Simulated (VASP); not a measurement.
# Ge (Fd-3m) in VASP: single point with PBE

Aim: the single point of Ge with PBE.

Everything below comes from runs of VASP 6.6.1. Logs are shortened: lines on timing, memory, paths and dates and some standing lists are left out, and cuts for length are marked.

## Step 1: The cell of the first run

It takes space group Fd-3m (No. 227, cubic). Conventional cell: a = 5.762 Å, b = 5.762 Å, c = 5.762 Å, α = 90.00°, β = 90.00°, γ = 90.00°. Ge (site symmetry -43m) has 4 Ge at 2.49 Å within 3.3 Å.

## Step 2: Single point, PBE

The input, POSCAR:

```
Ge
1.0
    0.0000000000      2.8808467844      2.8808467844
    2.8808467844      0.0000000000      2.8808467844
    2.8808467844      2.8808467844      0.0000000000
Ge
2
Direct
    0.0000000000      0.0000000000      0.0000000000
    0.2500000000      0.2500000000      0.2500000000
```

The input, INCAR.step1:

```
ALGO = Normal
EDIFF = 1E-6
ENCUT = 410
GGA = PE
GGA_COMPAT = False
ISIF = 2
ISMEAR = 0
LASPH = True
LCHARG = True
LORBIT = 11
LREAL = False
LWAVE = False
NBANDS = 21
NEDOS = 2001
NELM = 120
PREC = Accurate
SIGMA = 0.1
```

The input, KPOINTS.step1:

```
k-points
0
Gamma
  12 12 12
```

The input, INCAR.step2:

```
ALGO = Normal
EDIFF = 1E-6
ENCUT = 410
GGA = PE
GGA_COMPAT = False
ICHARG = 11
ISIF = 2
ISMEAR = -5
LASPH = True
LCHARG = False
LORBIT = 11
LREAL = False
LWAVE = False
NEDOS = 1001
NELM = 120
PREC = Accurate
SIGMA = 0.1
```

The input, KPOINTS.step2:

```
k-points
0
Gamma
  18 18 18
```

Potentials or basis: VASP PAW PBE potentials, release 64 (Ge_d).

Command:

```sh
$ cat potpaw_PBE.64/Ge_d/POTCAR > POTCAR
$ cp INCAR.step1 INCAR
$ cp KPOINTS.step1 KPOINTS
$ mpirun -np 1 vasp_std > vasp.out
$ cp INCAR.step2 INCAR
$ cp KPOINTS.step2 KPOINTS
$ mpirun -np 1 vasp_std > vasp.out
```

OUTCAR:

```text
EDIFF = 1E-6
   ENCUT = 410
   GGA = PE
   ICHARG = 11
   ISIF = 2
   ISMEAR = -5
   LASPH = True
   LORBIT = 11
   LREAL = False
   NELM = 120
   PREC = Accurate

 ion  position               nearest neighbor table
   1  0.000  0.000  0.000-   2 2.49   2 2.49   2 2.49   2 2.49
   2  0.250  0.250  0.250-   1 2.49   1 2.49   1 2.49   1 2.49

  LATTYP: Found a face centered cubic cell.
 ALAT       =     5.7616935688

  Lattice vectors:

 A1 = (   0.0000000000,   2.8808467844,   2.8808467844)
 A2 = (   2.8808467844,   0.0000000000,   2.8808467844)
 A3 = (   2.8808467844,   2.8808467844,   0.0000000000)

Analysis of symmetry for initial positions (statically):
=====================================================================
 Subroutine PRICEL returns:
 Original cell was already a primitive cell.

 Routine SETGRP: Setting up the symmetry group for a
 face centered cubic supercell.

 Subroutine GETGRP returns: Found 48 space group operations
 (whereof 24 operations were pure point group operations)
 out of a pool of 48 trial point group operations.

The static configuration has the point symmetry T_d .
 The point group associated with its full space group is O_h .

Analysis of symmetry for dynamics (positions and initial velocities):
=====================================================================
 Subroutine PRICEL returns:
 Original cell was already a primitive cell.

 Routine SETGRP: Setting up the symmetry group for a
 face centered cubic supercell.

 Subroutine GETGRP returns: Found 48 space group operations
 (whereof 24 operations were pure point group operations)
 out of a pool of 48 trial point group operations.

The dynamic configuration has the point symmetry T_d .
 The point group associated with its full space group is O_h .

 Subroutine INISYM returns: Found 48 space group operations
 (whereof 24 operations are pure point group operations),
 and found     1 'primitive' translations

----------------------------------------------------------------------------------------

                                     Primitive cell

  volume of cell :      47.8179

  direct lattice vectors                    reciprocal lattice vectors
     0.000000000  2.880846784  2.880846784    -0.173560081  0.173560081  0.173560081
     2.880846784  0.000000000  2.880846784     0.173560081 -0.173560081  0.173560081
     2.880846784  2.880846784  0.000000000     0.173560081  0.173560081 -0.173560081

  length of vectors
     4.074132594  4.074132594  4.074132594     0.300614878  0.300614878  0.300614878

  position of ions in fractional coordinates (direct lattice)
     0.000000000  0.000000000  0.000000000
     0.250000000  0.250000000  0.250000000

  ion indices of the primitive-cell ions
   primitive index   ion index
                 1           1
                 2           2

----------------------------------------------------------------------------------------

 KPOINTS: k-points

Automatic generation of k-mesh.
 Grid dimensions read from file:
 generate k-points for:   18   18   18

 Generating k-lattice:

  Cartesian coordinates                     Fractional coordinates (reciprocal lattice)
    -0.009642227  0.009642227  0.009642227     0.055555556  0.000000000  0.000000000
     0.009642227 -0.009642227  0.009642227     0.000000000  0.055555556  0.000000000
     0.009642227  0.009642227 -0.009642227     0.000000000  0.000000000  0.055555556

  Length of vectors
     0.016700827  0.016700827  0.016700827

  Shift w.r.t. Gamma in fractional coordinates (k-lattice)
     0.000000000  0.000000000  0.000000000

 TETIRR: Found    806 inequivalent tetrahedra from    34992

 Subroutine IBZKPT returns following result:
 ===========================================

 Found    195 irreducible k-points:

 Following reciprocal coordinates:
            Coordinates               Weight
  0.000000  0.000000  0.000000      1.000000
  0.055556  0.000000  0.000000      8.000000
  0.111111  0.000000  0.000000      8.000000
  0.166667  0.000000  0.000000      8.000000
  0.222222  0.000000  0.000000      8.000000
  0.277778  0.000000  0.000000      8.000000
[... 16 lines left out ...]
 -0.277778  0.055556  0.000000     24.000000
 -0.222222  0.055556  0.000000     24.000000
 [... further k-points ...]
   k-points           NKPTS =    195   k-points in BZ     NKDIM =    195   number of bands    NBANDS=     18
   number of dos      NEDOS =   1001   number of ions     NIONS =      2
   total plane-waves  NPLWV =  21952
   dimension x,y,z NGX =    28 NGY =   28 NGZ =   28
   dimension x,y,z NGXF=    56 NGYF=   56 NGZF=   56
   ions per type =               2
   NGX,Y,Z   is equivalent  to a cutoff of  11.43, 11.43, 11.43 a.u.
   NGXF,Y,Z  is equivalent  to a cutoff of  22.85, 22.85, 22.85 a.u.
 SYSTEM =  unknown system
   PREC   = accura    normal or accurate (medium, high low for compatibility)
   ISTART =      0    job   : 0-new  1-cont  2-samecut
   ICHARG =     11    charge: 1-file 2-atom 10-const
   ISPIN  =      1    spin polarized calculation?
   LNONCOLLINEAR =      F non collinear calculations
   LSORBIT =      F    spin-orbit coupling
   LASPH  =      T    aspherical Exc in radial PAW
   ENCUT  =  410.0 eV  30.13 Ry    5.49 a.u.   6.73  6.73  6.73*2*pi/ulx,y,z
   NELM   =    120;   NELMIN=  2; NELMDL=  0     # of ELM steps
   EDIFF  = 0.1E-05   stopping-criterion for ELM
   LREAL  =      F    real-space projection
   EDIFFG = 0.1E-04   stopping-criterion for IOM
   NSW    =      0    number of steps for IOM
   IBRION =     -1    ionic relax: 0-MD 1-quasi-New 2-CG
   NFREE  =      0    steps in history (QN), initial steepest desc. (CG)
   ISIF   =      2    stress and relaxation
   ISYM   =      2    0-nonsym 1-usesym 2-fastsym
   POTIM  = 0.5000    time-step for ionic-motion
   TEBEG  =    0.0;   TEEND  =   0.0 temperature during run
   PSTRESS=    0.0 pullay stress
   NELECT =      28.0000    total number of electrons
   NUPDOWN=      -1.0000    fix difference up-down
   EMIN   =  10.00;   EMAX   =-10.00  energy-range for DOS
   EFERMI =   0.00;   METHOD = LEGACY
   ISMEAR =    -5;   SIGMA  =   0.10  broadening in eV -4-tet -1-fermi 0-gaus
   EFERMI_NEDOS =   21; number of points for ismear=-14 and -15
   IALGO  =     38    algorithm
   IMIX   =      4    mixing-type and parameters
     AMIX     =   0.40;   BMIX     =  1.00
     AMIX_MAG =   1.60;   BMIX_MAG =  1.00
  volume/ion in A,a.u.               =      23.91       161.35
  Fermi-wavevector in a.u.,A,eV,Ry     =   1.369611  2.588190 25.522288  1.875835
  Thomas-Fermi vector in A             =   2.495471
   LORBIT       =     11    0 simple, 1 ext, 2 COOP (PROOUT), +10 PAW based schemes
   GGA     = PE    functional components
   LHFCALC =     F    Hartree Fock is set to
   AEXX    =    0.0000 exact exchange contribution
   IVDW    =     0    specifies the selected vdW correction
   LEPSILON=     F    determine dielectric tensor
   LRPA    =     F    only Hartree local field effects (RPA)
 non-spin polarized calculation
 Fermi weights with tetrahedron method with Bloechl corrections
  energy-cutoff  :      410.00
  volume of cell :       47.82
 maximum number of plane-waves:       934

 number of electron      27.9999983 magnetization

 Free energy of the ion-electron system (eV)
  ---------------------------------------------------
  ext. energy  EPLUGINS =         0.00000000
  ---------------------------------------------------
  free energy    TOTEN  =        -9.03794570 eV

  energy without entropy =       -9.03794570  energy(sigma->0) =       -9.03794570

 E-fermi :   4.4712     XC(G=0):  -9.6685

 val. band max:        4.4707446355   @ k =   0.0000   0.0000   0.0000
 cond. band min:       4.4707462131   @ k =   0.0000   0.0000   0.0000
 fundamental gap:      0.0000015776
 Fermi energy:         4.4712208203

 k-point     1 :       0.0000    0.0000    0.0000
  band No.  band energies     occupation
      1     -20.2671      2.00000
      2     -20.2671      2.00000
      3     -20.2671      2.00000
      4     -20.2347      2.00000
      5     -20.2347      2.00000
      6     -20.0527      2.00000
[... 10 lines left out ...]
     17       7.0034      0.00000
     18       7.0034      0.00000

 k-point     2 :       0.0556    0.0000    0.0000
  band No.  band energies     occupation
      1     -20.2690      2.00000
      2     -20.2690      2.00000
      3     -20.2668      2.00000
      4     -20.2326      2.00000
      5     -20.2326      2.00000
      6     -20.0562      2.00000
[... 10 lines left out ...]
     17       7.1007      0.00000
     18       7.1389      0.00000

 k-point     3 :       0.1111    0.0000    0.0000
  band No.  band energies     occupation
      1     -20.2730      2.00000
      2     -20.2730      2.00000
      3     -20.2653      2.00000
      4     -20.2270      2.00000
      5     -20.2270      2.00000
      6     -20.0622      2.00000
[... 10 lines left out ...]
     17       7.3485      0.00000
     18       7.6274      0.00000

 k-point     4 :       0.1667    0.0000    0.0000
  band No.  band energies     occupation
      1     -20.2773      2.00000
      2     -20.2773      2.00000
      3     -20.2633      2.00000
      4     -20.2202      2.00000
      5     -20.2202      2.00000
      6     -20.0682      2.00000
[... 375 lines left out ...]
      4     -20.2041      2.00000
      5     -20.1976      2.00000
      6     -20.0875      2.00000
[... 10 lines left out ...]
     17       8.2968      0.00000
     18      11.2522      0.00000

 k-point    23 :      -0.2778    0.0556    0.0000
  band No.  band energies     occupation
      1     -20.2874      2.00000
      2     -20.2850      2.00000
      3     -20.2554      2.00000
      4     -20.2083      2.00000
      5     -20.2012      2.00000
      6     -20.0856      2.00000
[... 10 lines left out ...]
     17       8.2872      0.00000
     18      10.4558      0.00000

 k-point    24 :      -0.2222    0.0556    0.0000
  band No.  band energies     occupation
      1     -20.2849      2.00000
      2     -20.2814      2.00000
      3     -20.2590      2.00000
      4     -20.2134      2.00000
      5     -20.2066      2.00000
      6     -20.0817      2.00000
[... 10 lines left out ...]
     17       8.1377      0.00000
     18       9.6360      0.00000

 [... further k-points ...]

------------------------ aborting loop because EDIFF is reached ----------------------------------------

  FORCE on cell =-STRESS in cart. coord.  units (eV):
  Direction    XX          YY          ZZ          XY          YZ          ZX
  --------------------------------------------------------------------------------------
  -------------------------------------------------------------------------------------
  Total       -0.2034620     -0.2034620     -0.2034620     -0.0000000     -0.0000000      0.0000000
  in kB       -6.8171574     -6.8171574     -6.8171574     -0.0000000     -0.0000000      0.0000000
  external PRESSURE =      -6.8171574 kB  Pullay stress =       0.0000000 kB

 VOLUME and BASIS-vectors are now :
 -----------------------------------------------------------------------------
  energy-cutoff  :      410.00
  volume of cell :       47.82
      direct lattice vectors                 reciprocal lattice vectors
     0.000000000  2.880846784  2.880846784    -0.173560081  0.173560081  0.173560081
     2.880846784  0.000000000  2.880846784     0.173560081 -0.173560081  0.173560081
     2.880846784  2.880846784  0.000000000     0.173560081  0.173560081 -0.173560081

 POSITION                                       TOTAL-FORCE (eV/Angst)
 -----------------------------------------------------------------------------------
      0.00000      0.00000      0.00000        -0.000000     -0.000000      0.000000
      1.44042      1.44042      1.44042         0.000000      0.000000     -0.000000
 -----------------------------------------------------------------------------------
    total drift:                                0.000000      0.000000     -0.000000

  FREE ENERGIE OF THE ION-ELECTRON SYSTEM (eV)
  ---------------------------------------------------
  free  energy   TOTEN  =        -9.0379456977 eV

  energy  without entropy=       -9.0379456977  energy(sigma->0) =       -9.03794570

 total charge

# of ion       s       p       d       tot
------------------------------------------
    1        1.136   1.209  10.015  12.360
    2        1.136   1.209  10.015  12.360
--------------------------------------------------
tot          2.273   2.417  20.031  24.721
```

Wall time 1.9 min (1 thread of Intel Xeon 8481C, shared host); peak memory 0.22 GiB.

Results:

| Property | Result |
| --- | --- |
| Valence electrons inside the program's atomic spheres | Ge 12.36 |

Levels at points of the mesh, in eV from the Fermi level:
| k point | band 11 | band 12 | band 13 | band 14 | band 15 | band 16 | band 17 | band 18 |
| --- | --- | --- | --- | --- | --- | --- | --- | --- |
| (0.00, 0.00, 0.00) | -12.37 | -0.45 | 0.00 | 0.00 | 0.00 | 2.53 | 2.53 | 2.53 |
| (0.50, 0.00, 0.00) | -10.41 | -7.36 | -1.32 | -1.32 | 0.03 | 3.72 | 3.72 | 7.10 |
| (0.50, 0.50, 0.00) | -8.69 | -8.69 | -2.89 | -2.89 | 0.82 | 0.82 | 9.07 | 9.07 |
